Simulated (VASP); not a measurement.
# Sn25S23 (a cell with a defect): single point with PBE

The system is Sn25S23 (a cell with a defect).

```
Sn S
1.0
     0.00000   11.83134    0.00000
    -6.17600    5.91567    8.24118
     6.17600    5.91567    8.24118
Sn S
25 23
Direct
  0.92023 0.85417 0.52083
  0.18720 0.93942 0.93981
  0.69143 0.43519 0.43558
  0.43868 0.69054 0.68446
  0.18720 0.27314 0.60608
  0.94306 0.52304 0.85196
  0.69143 0.76892 0.10186
  0.19563 0.59810 0.26476
  0.43868 0.01780 0.35720
  0.68349 0.11024 0.77690
  0.44091 0.35417 0.02083
  0.94306 0.18530 0.18970
  0.81006 0.72648 0.39315
  0.05368 0.81870 0.82009
  0.56313 0.30737 0.31164
  0.31747 0.55491 0.55630
  0.05368 0.15343 0.48537
  0.80714 0.40097 0.73003
  0.56313 0.64497 0.97403
  0.06429 0.47525 0.14192
  0.31747 0.88963 0.22157
  0.55469 0.98185 0.64852
  0.30646 0.23308 0.89975
  0.80714 0.06336 0.06763
  0.17888 0.85417 0.52083
  0.41797 0.93366 0.92470
  0.90133 0.45030 0.44134
  0.65979 0.68173 0.69327
  0.41797 0.25803 0.60033
  0.16278 0.51448 0.86052
  0.90133 0.77467 0.11697
  0.40733 0.60681 0.27347
  0.65979 0.02661 0.34839
  0.91261 0.10153 0.76819
  0.65901 0.35417 0.02083
  0.16278 0.19385 0.18115
  0.58011 0.73517 0.40184
  0.84261 0.80575 0.81521
  0.33828 0.31913 0.31016
  0.08857 0.55979 0.56925
  0.84261 0.14854 0.47242
  0.59258 0.38920 0.73150
  0.33828 0.64350 0.98580
  0.83646 0.48409 0.15076
  0.08857 0.90258 0.22646
  0.34211 0.97316 0.63983
  0.09631 0.22424 0.89091
  0.59258 0.06484 0.05587
```

```json
{
 "Program": "VASP 6.6.1",
 "Task": "single point",
 "Functional": "PBE",
 "Potentials or basis": "VASP PAW PBE potentials, release 64 (Sn_d, S)",
 "Cutoff": "520 eV",
 "k mesh": "2 × 2 × 2",
 "Occupations": "gaussian, width 0.02 eV",
 "Spin": "no spin polarisation",
 "Dipole correction": "no",
 "Further INCAR settings": "LREAL = Auto; ALGO = Normal; EDIFF = 1e-06; NBANDS = 274"
}
```

| Quantity | Value |
| --- | --- |
| Pressure | 0.3 GPa |
| Largest force | 0.015 eV/Å |
| Band gap on the k mesh | 0.04 eV |

Forces in eV/Å, atoms in the order of the input:
```
Sn   0.000 -0.001  0.000
Sn  -0.001 -0.002 -0.005
Sn  -0.001 -0.002  0.005
Sn  -0.003 -0.003  0.000
Sn   0.001 -0.002 -0.005
Sn   0.002  0.010  0.000
Sn   0.001 -0.002  0.005
Sn   0.000  0.015  0.000
Sn   0.003 -0.003  0.000
Sn   0.000  0.015  0.000
Sn   0.000 -0.013  0.000
Sn  -0.002  0.010  0.000
Sn   0.000  0.003 -0.002
Sn  -0.006 -0.001 -0.003
Sn  -0.007  0.000  0.001
Sn  -0.006 -0.001  0.003
Sn   0.006 -0.001 -0.003
Sn   0.007  0.000 -0.001
Sn   0.007  0.000  0.001
Sn   0.000 -0.003 -0.001
Sn   0.006 -0.001  0.003
Sn   0.000  0.003  0.002
Sn   0.000 -0.003  0.001
Sn  -0.007  0.000 -0.001
Sn   0.000  0.002  0.000
S   -0.005  0.006 -0.001
S   -0.005  0.006  0.001
S    0.001  0.005  0.000
S    0.005  0.006 -0.001
S    0.001 -0.004  0.000
S    0.005  0.006  0.001
S    0.000 -0.006  0.001
S   -0.001  0.005  0.000
S    0.000 -0.006 -0.001
S    0.000  0.006  0.000
S   -0.001 -0.004  0.000
S    0.000  0.002 -0.003
S   -0.004 -0.005 -0.008
S    0.001 -0.004  0.005
S   -0.004 -0.005  0.008
S    0.004 -0.005 -0.008
S   -0.001 -0.004 -0.005
S   -0.001 -0.004  0.005
S    0.000 -0.001 -0.005
S    0.004 -0.005  0.008
S    0.000  0.002  0.003
S    0.000 -0.001  0.005
S    0.001 -0.004 -0.005
```

Stress tensor (GPa, compression positive):
```
0.51 0.00 0.00
0.00 0.03 0.00
0.00 0.00 0.45
```

Levels at points of the mesh, in eV from the valence-band top:
```tsv
k point	band 242	band 243	band 244	band 245	band 246	band 247
(0.00, 0.00, 0.00)	-0.48	-0.13	-0.06	0.05	0.76	0.80
(0.50, 0.00, 0.00)	-0.54	-0.31	-0.10	0.04	0.86	0.97
(0.00, 0.50, 0.00)	-0.91	-0.26	-0.10	0.08	0.57	0.60
(0.50, 0.50, 0.00)	-0.57	-0.37	-0.16	0.07	1.19	1.28
(0.00, 0.50, 0.50)	-0.76	-0.38	0.00	0.06	0.22	0.54
```

It took 3.5 min on 1 × NVIDIA H100 80GB with 1 thread of AMD EPYC 7R13 Processor (Zen 3) (shared host), peak memory 2.5 GiB.

Caveat: spin-orbit coupling is left out, which moves the levels of the heavy elements.
